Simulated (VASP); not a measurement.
Here is a VASP 6.6.1 calculation.

File INCAR:

```
SYSTEM = SiC
PREC = Accurate
ENCUT = 520
EDIFF = 1E-6
ISMEAR = 0
SIGMA = 0.05
LREAL = .False.
LASPH = .True.
NELM = 80
ALGO = Normal
ISIF = 2
LWAVE = .False.
LCHARG = .False.
NBANDS = 16
```

Contents of KPOINTS:

```
regular mesh
0
Gamma
  12 12 6
  0 0 0
```

The input POSCAR:

```
SiC
1.0
    3.0759982064      0.0000000000      0.0000000000
   -1.5379991032      2.6638925888      0.0000000000
    0.0000000000      0.0000000000      5.0480000000
Si C
2 2
Direct
    0.3614876217      0.7229752433      0.0000000000
    0.6385123783      0.2770247567      0.5000000000
    0.3077893583      0.6155787167      0.3850000000
    0.6922106417      0.3844212833      0.8850000000
```

Potentials or basis: VASP PAW LDA potentials, release 64 (Si, C).

Launch:

```bash
$ cat potpaw_LDA.64/Si/POTCAR potpaw_LDA.64/C/POTCAR > POTCAR
$ mpirun -np 1 vasp_std > vasp.out
```

Problem. Predict the largest force.

Solution. 1.339 eV/Å.

Problem. Estimate the band gap on the k mesh.

Solution. 1.92 eV (least direct gap 4.07 eV).

Problem. Estimate the pressure.

Solution. -4.0 GPa.

Stress tensor (GPa, compression positive):
```
-0.79  0.00  0.00
 0.00 -5.23  0.00
 0.00  0.00 -6.04
```

Caveat: the cell differs from its parent crystal (atoms displaced along a vibrational mode); the stress differs along the axes, from -6 to -1 GPa; forces of over 1 eV/Å act on the atoms, so gaps and moduli don't describe the material at rest. A k mesh can miss the band edges.

The LDA single point behind this (4 atoms in its input) took 31 s of wall time on one MPI rank of Intel Xeon 6975P-C (Granite Rapids). The host was shared with other jobs, which can slow a run.
